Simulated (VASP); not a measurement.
# FeS2 (Pnnm) in VASP: single point with PBE

Aim: the single point of FeS2 with PBE.

All numbers are computed with VASP 6.6.1; they aren't measurements. Logs are shortened: lines on timing, memory, paths and dates and some standing lists are left out, and cuts for length are marked.

**1. The cell of the first run**

Symmetry: Pnnm, No. 58, orthorhombic system. Conventional cell: a = 4.434 Å, b = 5.413 Å, c = 3.387 Å, α = 90.00°, β = 90.00°, γ = 90.00°. Fe (site symmetry 2/m) has 6 S at 2.22 to 2.24 Å within 2.9 Å. S (site symmetry m) has 6 Fe at 2.22 to 3.62 Å and 12 S at 2.28 to 3.39 Å within 3.7 Å.

**2. Single point, PBE**

The input, INCAR:

```
SYSTEM = FeS2
PREC = Accurate
ENCUT = 690
EDIFF = 1E-6
ISMEAR = 0
SIGMA = 0.1
LREAL = .FALSE.
LASPH = .TRUE.
NELM = 120
ALGO = Normal
ISIF = 2
LWAVE = .FALSE.
LCHARG = .TRUE.
GGA = PE
LELF = .TRUE.
LVHAR = .TRUE.
NBANDS = 37
GGA_COMPAT = .FALSE.
```

The input, KPOINTS:

```
regular mesh
0
G
  4 4 6
  0 0 0
```

The input, POSCAR:

```
FeS2
1.0
    4.4337544182      0.0000000000      0.0000000000
    0.0000000000      5.4126108082      0.0000000000
    0.0000000000      0.0000000000      3.3874504851
Fe S
2 4
Direct
    0.5000000000      0.5000000000      0.5000000000
    0.0000000000      0.0000000000      0.0000000000
    0.2938318476      0.8747762125      0.5000000000
    0.7061681524      0.1252237875      0.5000000000
    0.2061681524      0.3747762125      0.0000000000
    0.7938318476      0.6252237875      0.0000000000
```

Potentials or basis: VASP PAW PBE potentials, release 64 (Fe_sv, S).

Run with:

```bash
$ cat potpaw_PBE.64/Fe_sv/POTCAR potpaw_PBE.64/S/POTCAR > POTCAR
$ mpirun -np 1 vasp_std > vasp.out
```

OUTCAR:

```text
SYSTEM = FeS2
   PREC = Accurate
   ENCUT = 690
   EDIFF = 1E-6
   ISMEAR = 0
   LREAL = .FALSE.
   LASPH = .TRUE.
   NELM = 120
   ISIF = 2
   GGA = PE

 ion  position               nearest neighbor table
   1  0.500  0.500  0.500-   3 2.22   4 2.22   5 2.24   6 2.24   5 2.24   6 2.24
   2  0.000  0.000  0.000-   5 2.22   6 2.22   3 2.24   4 2.24   3 2.24   4 2.24
   3  0.294  0.875  0.500-   1 2.22   2 2.24   2 2.24   4 2.28
   4  0.706  0.125  0.500-   1 2.22   2 2.24   2 2.24   3 2.28
   5  0.206  0.375  0.000-   2 2.22   1 2.24   1 2.24   6 2.28
   6  0.794  0.625  0.000-   2 2.22   1 2.24   1 2.24   5 2.28

  LATTYP: Found a simple orthorhombic cell.
 ALAT       =     3.3874504851
 B/A-ratio  =     1.3088765246
 C/A-ratio  =     1.5978420443

  Lattice vectors:

 A1 = (   0.0000000000,   0.0000000000,   3.3874504851)
 A2 = (   4.4337544182,   0.0000000000,   0.0000000000)
 A3 = (   0.0000000000,   5.4126108082,   0.0000000000)

Analysis of symmetry for initial positions (statically):
=====================================================================
 Subroutine PRICEL returns:
 Original cell was already a primitive cell.

 Routine SETGRP: Setting up the symmetry group for a
 simple orthorhombic supercell.

 Subroutine GETGRP returns: Found  8 space group operations
 (whereof  4 operations were pure point group operations)
 out of a pool of  8 trial point group operations.

The static configuration has the point symmetry C_2h.
 The point group associated with its full space group is D_2h.

Analysis of symmetry for dynamics (positions and initial velocities):
=====================================================================
 Subroutine PRICEL returns:
 Original cell was already a primitive cell.

 Routine SETGRP: Setting up the symmetry group for a
 simple orthorhombic supercell.

 Subroutine GETGRP returns: Found  8 space group operations
 (whereof  4 operations were pure point group operations)
 out of a pool of  8 trial point group operations.

The dynamic configuration has the point symmetry C_2h.
 The point group associated with its full space group is D_2h.

 Subroutine INISYM returns: Found  8 space group operations
 (whereof  4 operations are pure point group operations),
 and found     1 'primitive' translations

----------------------------------------------------------------------------------------

                                     Primitive cell

  volume of cell :      81.2927

  direct lattice vectors                    reciprocal lattice vectors
     4.433754418  0.000000000  0.000000000     0.225542487  0.000000000  0.000000000
     0.000000000  5.412610808  0.000000000     0.000000000  0.184753723  0.000000000
     0.000000000  0.000000000  3.387450485     0.000000000  0.000000000  0.295207267

  length of vectors
     4.433754418  5.412610808  3.387450485     0.225542487  0.184753723  0.295207267

  position of ions in fractional coordinates (direct lattice)
     0.500000000  0.500000000  0.500000000
     0.000000000  0.000000000  0.000000000
     0.293831848  0.874776213  0.500000000
     0.706168152  0.125223787  0.500000000
     0.206168152  0.374776213  0.000000000
     0.793831848  0.625223787  0.000000000

  ion indices of the primitive-cell ions
   primitive index   ion index
                 1           1
                 2           2
                 3           3
                 4           4
                 5           5
                 6           6

----------------------------------------------------------------------------------------

 KPOINTS: regular mesh

Automatic generation of k-mesh.
 Grid dimensions read from file:
 generate k-points for:    4    4    6

 Generating k-lattice:

  Cartesian coordinates                     Fractional coordinates (reciprocal lattice)
     0.056385622  0.000000000  0.000000000     0.250000000  0.000000000  0.000000000
     0.000000000  0.046188431  0.000000000     0.000000000  0.250000000  0.000000000
     0.000000000  0.000000000  0.049201211     0.000000000  0.000000000  0.166666667

  Length of vectors
     0.056385622  0.046188431  0.049201211

  Shift w.r.t. Gamma in fractional coordinates (k-lattice)
     0.000000000  0.000000000  0.000000000

 Subroutine IBZKPT returns following result:
 ===========================================

 Found     36 irreducible k-points:

 Following reciprocal coordinates:
            Coordinates               Weight
  0.000000  0.000000  0.000000      1.000000
  0.250000  0.000000  0.000000      2.000000
  0.500000  0.000000  0.000000      1.000000
  0.000000  0.250000  0.000000      2.000000
  0.250000  0.250000  0.000000      4.000000
  0.500000  0.250000  0.000000      2.000000
[... 16 lines left out ...]
  0.250000  0.250000  0.333333      8.000000
  0.500000  0.250000  0.333333      4.000000
 [... further k-points ...]
   k-points           NKPTS =     36   k-points in BZ     NKDIM =     36   number of bands    NBANDS=     37
   number of dos      NEDOS =    301   number of ions     NIONS =      6
   total plane-waves  NPLWV =  57600
   dimension x,y,z NGX =    40 NGY =   48 NGZ =   30
   dimension x,y,z NGXF=    80 NGYF=   96 NGZF=   60
   ions per type =               2   4
   NGX,Y,Z   is equivalent  to a cutoff of  15.00, 14.74, 14.72 a.u.
   NGXF,Y,Z  is equivalent  to a cutoff of  30.00, 29.49, 29.45 a.u.
 SYSTEM =  FeS2
   PREC   = accura    normal or accurate (medium, high low for compatibility)
   ISTART =      0    job   : 0-new  1-cont  2-samecut
   ICHARG =      2    charge: 1-file 2-atom 10-const
   ISPIN  =      1    spin polarized calculation?
   LNONCOLLINEAR =      F non collinear calculations
   LSORBIT =      F    spin-orbit coupling
   LASPH  =      T    aspherical Exc in radial PAW
   ENCUT  =  690.0 eV  50.71 Ry    7.12 a.u.   9.50 11.59  7.26*2*pi/ulx,y,z
   NELM   =    120;   NELMIN=  2; NELMDL= -5     # of ELM steps
   EDIFF  = 0.1E-05   stopping-criterion for ELM
   LREAL  =      F    real-space projection
   EDIFFG = 0.1E-04   stopping-criterion for IOM
   NSW    =      0    number of steps for IOM
   IBRION =     -1    ionic relax: 0-MD 1-quasi-New 2-CG
   NFREE  =      0    steps in history (QN), initial steepest desc. (CG)
   ISIF   =      2    stress and relaxation
   ISYM   =      2    0-nonsym 1-usesym 2-fastsym
   POTIM  = 0.5000    time-step for ionic-motion
   TEBEG  =    0.0;   TEEND  =   0.0 temperature during run
   PSTRESS=    0.0 pullay stress
   NELECT =      56.0000    total number of electrons
   NUPDOWN=      -1.0000    fix difference up-down
   EMIN   =  10.00;   EMAX   =-10.00  energy-range for DOS
   EFERMI =   0.00;   METHOD = LEGACY
   ISMEAR =     0;   SIGMA  =   0.10  broadening in eV -4-tet -1-fermi 0-gaus
   EFERMI_NEDOS =   21; number of points for ismear=-14 and -15
   IALGO  =     38    algorithm
   IMIX   =      4    mixing-type and parameters
     AMIX     =   0.40;   BMIX     =  1.00
     AMIX_MAG =   1.60;   BMIX_MAG =  1.00
  volume/ion in A,a.u.               =      13.55        91.43
  Fermi-wavevector in a.u.,A,eV,Ry     =   1.445840  2.732242 28.442362  2.090455
  Thomas-Fermi vector in A             =   2.563977
   LORBIT       =      0    0 simple, 1 ext, 2 COOP (PROOUT), +10 PAW based schemes
   GGA     = PE    functional components
   LHFCALC =     F    Hartree Fock is set to
   AEXX    =    0.0000 exact exchange contribution
   IVDW    =     0    specifies the selected vdW correction
   LEPSILON=     F    determine dielectric tensor
   LRPA    =     F    only Hartree local field effects (RPA)
 non-spin polarized calculation
 Gauss-broadening in eV      SIGMA  =   0.10
  energy-cutoff  :      690.00
  volume of cell :       81.29
 maximum number of plane-waves:      3376
 NGX is ok and might be reduce to    40

 number of electron      56.0000000 magnetization

 Free energy of the ion-electron system (eV)
  ---------------------------------------------------
  ext. energy  EPLUGINS =         0.00000000
  ---------------------------------------------------
  free energy    TOTEN  =       -36.38539931 eV

  energy without entropy =      -36.38539931  energy(sigma->0) =      -36.38539931

 E-fermi :   9.9135     XC(G=0): -11.8869

 val. band max:        9.4674069370   @ k =   0.2500   0.0000   0.1667
 cond. band min:      10.3835539333   @ k =   0.0000   0.5000   0.5000
 fundamental gap:      0.9161469963
 Fermi energy:         9.9134779481

 k-point     1 :       0.0000    0.0000    0.0000
  band No.  band energies     occupation
      1     -77.0703      2.00000
      2     -77.0701      2.00000
      3     -43.2650      2.00000
      4     -43.2639      2.00000
      5     -43.1302      2.00000
      6     -43.1301      2.00000
[... 29 lines left out ...]
     36      15.2246      0.00000
     37      17.0770      0.00000

 k-point     2 :       0.2500    0.0000    0.0000
  band No.  band energies     occupation
      1     -77.0703      2.00000
      2     -77.0701      2.00000
      3     -43.2649      2.00000
      4     -43.2642      2.00000
      5     -43.1302      2.00000
      6     -43.1301      2.00000
[... 29 lines left out ...]
     36      15.5706      0.00000
     37      15.9245      0.00000

 k-point     3 :       0.5000    0.0000    0.0000
  band No.  band energies     occupation
      1     -77.0702      2.00000
      2     -77.0702      2.00000
      3     -43.2645      2.00000
      4     -43.2645      2.00000
      5     -43.1302      2.00000
      6     -43.1302      2.00000
[... 29 lines left out ...]
     36      15.1045      0.00000
     37      16.5539      0.00000

 k-point     4 :       0.0000    0.2500    0.0000
  band No.  band energies     occupation
      1     -77.0703      2.00000
      2     -77.0701      2.00000
      3     -43.2649      2.00000
      4     -43.2641      2.00000
      5     -43.1301      2.00000
      6     -43.1301      2.00000
[... 29 lines left out ...]
     36      16.4660      0.00000
     37      17.2715      0.00000
[... 683 lines left out ...]
      1     -77.0699      2.00000
      2     -77.0698      2.00000
      3     -43.2641      2.00000
      4     -43.2637      2.00000
      5     -43.1291      2.00000
      6     -43.1291      2.00000
[... 29 lines left out ...]
     36      16.4440      0.00000
     37      16.8337      0.00000

 k-point    23 :       0.2500    0.2500    0.3333
  band No.  band energies     occupation
      1     -77.0699      2.00000
      2     -77.0698      2.00000
      3     -43.2641      2.00000
      4     -43.2638      2.00000
      5     -43.1292      2.00000
      6     -43.1291      2.00000
[... 29 lines left out ...]
     36      16.3474      0.00000
     37      16.8376      0.00000

 k-point    24 :       0.5000    0.2500    0.3333
  band No.  band energies     occupation
      1     -77.0699      2.00000
      2     -77.0699      2.00000
      3     -43.2639      2.00000
      4     -43.2639      2.00000
      5     -43.1291      2.00000
      6     -43.1291      2.00000
[... 29 lines left out ...]
     36      16.5628      0.00000
     37      17.7599      0.00000

 [... further k-points ...]
[... 5 lines left out ...]
  --------------------------------------------------------------------------------------
  -------------------------------------------------------------------------------------
  Total       -0.1661339     -0.4284790     -0.1913268     -0.0000000      0.0000000      0.0000000
  in kB       -3.2742927     -8.4447872     -3.7708121     -0.0000000      0.0000000      0.0000000
  external PRESSURE =      -5.1632973 kB  Pullay stress =       0.0000000 kB

 VOLUME and BASIS-vectors are now :
 -----------------------------------------------------------------------------
  energy-cutoff  :      690.00
  volume of cell :       81.29
      direct lattice vectors                 reciprocal lattice vectors
     4.433754418  0.000000000  0.000000000     0.225542487  0.000000000  0.000000000
     0.000000000  5.412610808  0.000000000     0.000000000  0.184753723  0.000000000
     0.000000000  0.000000000  3.387450485     0.000000000  0.000000000  0.295207267

 POSITION                                       TOTAL-FORCE (eV/Angst)
 -----------------------------------------------------------------------------------
      2.21688      2.70631      1.69373         0.000000      0.000000      0.000000
      0.00000      0.00000      0.00000         0.000000      0.000000      0.000000
      1.30278      4.73482      1.69373         0.007518      0.038661      0.000000
      3.13098      0.67779      1.69373        -0.007518     -0.038661      0.000000
      0.91410      2.02852      0.00000        -0.007518      0.038661      0.000000
      3.51966      3.38409      0.00000         0.007518     -0.038661      0.000000
 -----------------------------------------------------------------------------------
    total drift:                               -0.000000      0.000000     -0.000000

  FREE ENERGIE OF THE ION-ELECTRON SYSTEM (eV)
  ---------------------------------------------------
  free  energy   TOTEN  =       -36.3853993106 eV

  energy  without entropy=      -36.3853993106  energy(sigma->0) =      -36.38539931
```

Run time: 2.9 min. Hardware: 1 thread of Intel Xeon Platinum 8259CL at 2.50GHz (Skylake/Cascade Lake), shared host; peak memory 0.3 GiB.

Results:

- Free energy: -36.3854 eV
- Pressure: -0.5 GPa
- Largest force: 0.039 eV/Å
- Band gap on the k mesh: 0.92 eV (least direct gap 1.22 eV)

Forces on the atoms (eV/Å):
```
Fe   0.000  0.000  0.000
Fe   0.000  0.000  0.000
S    0.008  0.039  0.000
S   -0.008 -0.039  0.000
S   -0.008  0.039  0.000
S    0.008 -0.039  0.000
```

Stress tensor (GPa, compression positive):
```
-0.33  0.00  0.00
 0.00 -0.84  0.00
 0.00  0.00 -0.38
```

A k mesh can miss the band edges. Spin polarisation is off, so any magnetic state and its effect on volume and gap are missing.
